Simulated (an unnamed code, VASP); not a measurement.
**WSeS in VASP and in the unnamed code**

Contents of INCAR:

```
SYSTEM = WSeS
PREC = Accurate
ENCUT = 400
EDIFF = 1E-6
ISMEAR = 0
SIGMA = 0.04
LREAL = .False.
LASPH = .True.
NELM = 120
ALGO = Normal
ISIF = 2
LWAVE = .False.
LCHARG = .False.
LDIPOL = .True.
IDIPOL = 3
DIPOL = 0.5 0.5 0.620
GGA = PS
IVDW = 12
NBANDS = 20
GGA_COMPAT = .False.
NELMDL = -8
```

The input KPOINTS:

```
Automatic mesh
0
Gamma
  12 12 1
  0 0 0
```

File POSCAR:

```
WSeS
1.0
    3.2276466876      0.0000000000      0.0000000000
   -1.6138233438      2.7952240259      0.0000000000
    0.0000000000      0.0000000000     24.5200000000
Se W S
1 1 1
Direct
    0.0000000000      0.0000000000      0.5536667071
    0.3333333333      0.6666666667      0.6224942924
    0.0000000000      0.0000000000      0.6846861962
```

Input for the unnamed code:

```yaml
crystal:
  lattice:
    - [3.2276466876, 0.0, 0.0]
    - [-1.6138233438, 2.7952240259, 0.0]
    - [0.0, 0.0, 24.52]
  atoms:
    - { symbol: Se, position: [0.0, 0.0, 0.5536667071] }
    - { symbol: W, position: [0.3333333333, 0.6666666667, 0.6224942924] }
    - { symbol: S, position: [0.0, 0.0, 0.6846861962] }
basis:
  ecutwfc: 420
kpoints:
  mp_grid: { grid: [12, 12, 1] }
hamiltonian:
  xc: pbesol
  dispersion: d3bj
scf:
  occupations: { method: gaussian, width: 0.04 }
  n_extra_bands: 7
  max_iter: 160
output:
  forces: true
  eigenvalues: true
  write_density: true
  write_potential: true
  elf: true
  volumetric_format: npy
efield:
  axis: 3
  dipole_correction: true
```

Alike in both runs: task single point; functional PBEsol; dispersion D3(BJ); k mesh 12 × 12 × 1; occupations gaussian, width 0.04 eV; no spin polarisation.

|  | VASP | unnamed code |
| --- | --- | --- |
| version | VASP 6.6.1 | unnamed code |
| potentials or method | VASP PAW PBE potentials, release 64 (Se, W_sv, S), cutoff 400 eV | scalar-relativistic, plane waves, PAW |
| valence electrons in the cell | 26 | 36 |

```csv
,VASP,unnamed code,unnamed code less VASP
gap on the k mesh at the Fermi level (eV),1.73,1.73,0.000
least direct gap on the mesh (eV),1.73,1.73,0.000
rms of the force components (eV/Å),0.088,0.065,-0.0231
```

VASP's potentials were made for PBE, not for PBEsol. Atom by atom the forces differ by 0.026 eV/Å (rms over components). VASP's potentials hold 26 valence electrons a cell and the unnamed code's 36, so a difference there can come from the potentials and not from the codes. The unnamed code's warnings: xc potential rough in thin density.

Spin-orbit coupling is off throughout.

Run times:

|  | VASP | unnamed code |
| --- | --- | --- |
| wall time | not given | 3.7 s |
| run on | 1 core | 2 threads |
| processor | Intel Xeon Platinum 8259CL (Skylake/Cascade Lake) | Intel Xeon 6975P-C (Granite Rapids) |
| launch command | `mpirun -np 1 vasp_std > vasp.out` | `dft run input.yaml --threads 2 --pin off --max-ram 5120MiB --backend cpu --events-out ev --progress --plain --runs-dir out` |

Each run was timed once on a host shared with other jobs, which can slow it. A run may also have computed things that aren't shown. The unnamed code was a development build.
